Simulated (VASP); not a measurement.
# LiSi16 (a cell with a defect): single point with PBE

System: LiSi16 (a cell with a defect).

```xyz
17
Lattice="0.0000 5.4300 5.4300 5.4300 0.0000 5.4300 5.4300 5.4300 0.0000" Properties=species:S:1:pos:R:3 pbc="T T T"
Si   -0.1245    0.1727   -0.0388
Si    1.2887    1.4218    1.2731
Si    2.6496    2.6467   -0.0969
Si    4.1076    4.0124    1.3276
Si    2.7691    0.1501    2.5966
Si    4.0950    1.6345    3.9791
Si    5.6211    2.6731    2.5932
Si    6.7672    4.1461    4.0018
Si    0.0517    2.7930    2.7924
Si    1.2594    4.1919    4.3204
Si    2.7109    5.2308    2.8703
Si    4.2622    6.5892    4.1187
Si    2.5498    2.7671    5.4421
Si    4.0139    4.0392    6.7637
Si    5.5219    5.2354    5.5300
Si    6.7852    6.5429    6.8514
Li    9.2539    6.9101    6.7982
```

* Program: VASP 6.6.1
* Task: single point
* Functional: PBE
* Potentials or basis: VASP PAW PBE potentials, release 64 (Si, Li_sv)
* Cutoff: 520 eV
* k mesh: 2 × 2 × 2
* Occupations: fermi-dirac, width 0.05 eV
* Spin: collinear spin, zero start
* Starting moments: [0.0, 0.0, 0.0, 0.0, 0.0, 0.0, 0.0, 0.0, 0.0, 0.0, 0.0, 0.0, 0.0, 0.0, 0.0, 0.0, 0.0] μB
* Dipole correction: no
* Further INCAR settings: LREAL = Auto; ALGO = Normal; EDIFF = 1e-06; NBANDS = 52

The largest force is 1.966 eV/Å, the net moment is 0.00 μB per cell and the valence electrons inside the program's atomic spheres are Si 1.73, 1.70, 1.66, 1.65, 1.67, 1.71, 1.69, 1.72, 1.75 (each value once); Li 2.12.

Forces in eV/Å, atoms in the order of the input:
```
Si  -0.457 -0.345  0.279
Si   0.251  0.304  0.880
Si   1.257  0.481 -0.534
Si  -0.637 -0.327 -0.334
Si  -0.591 -0.234  0.749
Si  -0.766 -0.834 -0.046
Si  -0.742  1.160  0.306
Si   1.731 -0.614 -0.702
Si  -0.088 -0.349  0.115
Si  -0.551 -0.361 -1.510
Si   0.813  0.186 -0.314
Si  -1.216  1.224  0.077
Si   0.249 -0.651  0.053
Si   0.047  0.096  0.875
Si  -0.780  0.104 -0.620
Si   0.864  0.590  0.074
Li   0.613 -0.431  0.652
```

Levels at points of the mesh, in eV from the Fermi level:
Spin up:
```csv
k point,band 31,band 32,band 33,band 34,band 35,band 36
"(0.00, 0.00, 0.00)",-0.76,-0.66,-0.63,-0.29,-0.26,-0.15
"(0.50, 0.00, 0.00)",-1.51,-1.26,-1.15,0.16,0.40,0.50
"(0.00, 0.50, 0.00)",-1.41,-1.35,-1.11,0.25,0.51,0.61
"(0.00, 0.00, 0.50)",-1.49,-1.22,-1.17,0.20,0.48,0.53
"(0.50, 0.50, 0.50)",-1.57,-1.29,-1.17,0.34,0.45,0.52
"(0.50, 0.50, 0.00)",-1.94,-1.89,-1.73,0.26,0.41,1.27
"(0.00, 0.50, 0.50)",-1.94,-1.80,-1.57,0.25,0.36,1.29
"(0.50, 0.00, 0.50)",-2.09,-1.79,-1.64,0.19,0.36,1.31
```
Spin down:
```tsv
k point	band 29	band 30	band 31	band 32	band 33	band 34	band 35	band 36	band 37	band 38
(0.00, 0.00, 0.00)	-1.68	-1.59	-0.76	-0.66	-0.63	-0.29	-0.26	-0.15	-0.04	0.05
(0.50, 0.00, 0.00)	-2.53	-1.63	-1.51	-1.26	-1.15	0.16	0.40	0.50	0.80	0.96
(0.00, 0.50, 0.00)	-2.65	-1.68	-1.41	-1.35	-1.11	0.25	0.51	0.61	0.74	0.80
(0.00, 0.00, 0.50)	-2.74	-1.61	-1.49	-1.22	-1.17	0.20	0.48	0.53	0.74	0.84
(0.50, 0.50, 0.50)	-2.54	-1.77	-1.57	-1.29	-1.17	0.34	0.45	0.52	0.75	0.84
(0.50, 0.50, 0.00)	-2.43	-2.01	-1.94	-1.89	-1.73	0.26	0.41	1.27	1.44	1.56
(0.00, 0.50, 0.50)	-2.44	-2.27	-1.94	-1.80	-1.57	0.25	0.36	1.29	1.37	1.41
(0.50, 0.00, 0.50)	-2.60	-2.11	-2.09	-1.79	-1.64	0.19	0.36	1.31	1.48	1.49
```

It took 8 min on 1 thread of Intel(R) Xeon(R) Platinum 8375C CPU @ 2.90GHz (Ice Lake), with other jobs on the host, peak memory 0.7 GiB.

Caveat: the k points lie up to 0.50 Å⁻¹ apart; no moment was typed at the start, so none could form.
